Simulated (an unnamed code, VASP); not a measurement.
## Two plane-wave programs on TaN

Contents of INCAR:

```
SYSTEM = TaN
  PREC = Accurate
  ENCUT = 600
  EDIFF = 1E-7
  ISMEAR = -1
  SIGMA = 0.08
  LREAL = .False.
  LASPH = .True.
  NELM = 80
  ALGO = Normal
  ISIF = 3
  LWAVE = .False.
  LCHARG = .False.
  GGA = PE
  IBRION = 2
  NSW = 60
  EDIFFG = -0.005
```

File KPOINTS:

```
Automatic mesh
0
Gamma
  17 17 17
  0 0 0
```

Contents of POSCAR:

```
TaN
1.0
    0.0000000000      2.1544346900      2.1544346900
    2.1544346900      0.0000000000      2.1544346900
    2.1544346900      2.1544346900      0.0000000000
Ta N
1 1
Direct
    0.0000000000      0.0000000000      0.0000000000
    0.5000000000      0.5000000000      0.5000000000
```

Input for the unnamed code:

```yaml
crystal:
  lattice:
    - [0.0, 2.15443469, 2.15443469]
    - [2.15443469, 0.0, 2.15443469]
    - [2.15443469, 2.15443469, 0.0]
  atoms:
    - { symbol: Ta, position: [0.0, 0.0, 0.0] }
    - { symbol: "N", position: [0.5, 0.5, 0.5] }
kpoints:
  mp_grid: { grid: [17, 17, 17] }
scf:
  occupations: { method: fermi_dirac, width: 0.08 }
hamiltonian:
  xc: pbe
  pseudopotentials: { kind: paw }
output:
  forces: true
  stress: true
relax:
  f_tol: 0.005
  max_steps: 40
  cell: {}
```

Alike in both runs: task relaxation of cell and atoms; functional PBE; k mesh 17 × 17 × 17; occupations fermi-dirac, width 0.08 eV; no spin polarisation.

```csv
,VASP,unnamed code
version,VASP 6.6.1,unnamed code
potentials or method,"VASP PAW PBE potentials, release 64 (Ta_pv, N)","PAW with the unnamed code's default frozen-core files, scalar-relativistic"
plane-wave cutoff (eV),600,420
valence electrons in the cell,16,18
```

|  | VASP | unnamed code | unnamed code less VASP |
| --- | --- | --- | --- |
| relaxed volume (Å³/atom) | 10.80 | 10.77 | -0.026 |
| relaxed length of the cell vector where the two differ most in proportion (Å) | 3.126 | 3.123 | -0.0025 |

VASP's potentials hold 16 valence electrons a cell and the unnamed code's 18, so a difference there can come from the potentials and not from the codes.

Neither program's run includes spin-orbit coupling.

How long it took:

- unnamed code: 8.9 s of wall time on 3 threads of an Arm Neoverse V1, started by `dft run input.yaml --threads 3 --pin off --max-ram 8192MiB --backend cpu --events-out ev --progress --plain --runs-dir out`.

Each time is that of a single run on a host shared with other jobs, which can slow it. The unnamed code's time covers its whole relaxation, of 7 steps. The unnamed code was a development build. These times show the scale of the cost.
